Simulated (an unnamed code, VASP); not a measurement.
# One calculation of Ti2Ga3, two programs

Contents of INCAR:

```
ALGO = Normal
EDIFF = 1E-6
EDIFFG = -0.01
ENCUT = 600
GGA = PE
IBRION = 2
ISIF = 3
ISMEAR = 0
LASPH = T
LCHARG = F
LREAL = F
LWAVE = F
NELM = 100
NSW = 100
PREC = Accurate
SIGMA = 0.1
```

KPOINTS

```
k-points
0
Gamma
  12 12 6
```

The input POSCAR:

```
Ti2Ga3
1.0
    4.5623277876      0.0000000000      0.0000000000
   -2.2811638938      3.9510917645      0.0000000000
    0.0000000000      0.0000000000      7.0594067162
Ti Ga
2 3
Direct
    0.0000000000      0.0000000000      0.3634141459
    0.0000000000      0.0000000000      0.6365858541
    0.0000000000      0.0000000000      0.0000000000
    0.3333333333      0.6666666667      0.0000000000
    0.6666666667      0.3333333333      0.0000000000
```

Input for the unnamed code:

```yaml
crystal:
  lattice:
    - [4.5623277876, 0.0, 0.0]
    - [-2.2811638938, 3.9510917645, 0.0]
    - [0.0, 0.0, 7.0594067162]
  atoms:
    - { symbol: Ti, position: [0.0, 0.0, 0.3634141459] }
    - { symbol: Ti, position: [0.0, 0.0, 0.6365858541] }
    - { symbol: Ga, position: [0.0, 0.0, 0.0] }
    - { symbol: Ga, position: [0.3333333333, 0.6666666667, 0.0] }
    - { symbol: Ga, position: [0.6666666667, 0.3333333333, 0.0] }
basis:
  ecutwfc: 420
kpoints:
  mp_grid: { grid: [12, 12, 6] }
hamiltonian:
  xc: pbe
scf:
  occupations: { method: gaussian, width: 0.1 }
output:
  forces: true
  stress: true
  eigenvalues: true
relax:
  adjacent_minimum: "off"
  f_tol: 0.01
  max_steps: 80
  cell: { stress_tol: 0.05 }
```

Alike in both runs: task relaxation of cell and atoms; functional PBE; k mesh 12 × 12 × 6; occupations gaussian, width 0.1 eV; no spin polarisation.

|  | VASP | unnamed code |
| --- | --- | --- |
| version | VASP 6.6.1 | unnamed code |
| potentials or method | VASP PAW PBE potentials, release 64 (Ti_sv, Ga_d) | scalar-relativistic, plane waves, PAW |
| plane-wave cutoff (eV) | 600 | 420 |
| valence electrons in the cell | 63 | 63 |

|  | VASP | unnamed code | unnamed code less VASP |
| --- | --- | --- | --- |
| gap on the k mesh at the Fermi level, each at its own relaxed structure (eV) | none | none | - |
| relaxed volume (Å³/atom) | 25.71 | 25.66 | -0.046 |
| relaxed length of the cell vector where the two differ most in proportion (Å) | 7.093 | 7.066 | -0.0264 |

A gap of «none» marks a metal or a gap that the smearing closes.

Time and hardware:

|  | unnamed code | VASP |
| --- | --- | --- |
| wall time | 43 s | not given |
| run on | 1 thread | 1 core |
| processor | Intel Xeon 6975P-C (Granite Rapids) | Intel Xeon Platinum 8259CL (Skylake/Cascade Lake) |
| launch command | `dft run input.yaml --threads 1 --pin off --max-ram 2560MiB --backend cpu --events-out ev --progress --plain --runs-dir out` | `mpirun -np 1 vasp_std > vasp.out` |

Each time is that of a single run on a host shared with other jobs, which can slow it. The unnamed code's time covers its whole relaxation, of 4 steps. The unnamed code was a development build.
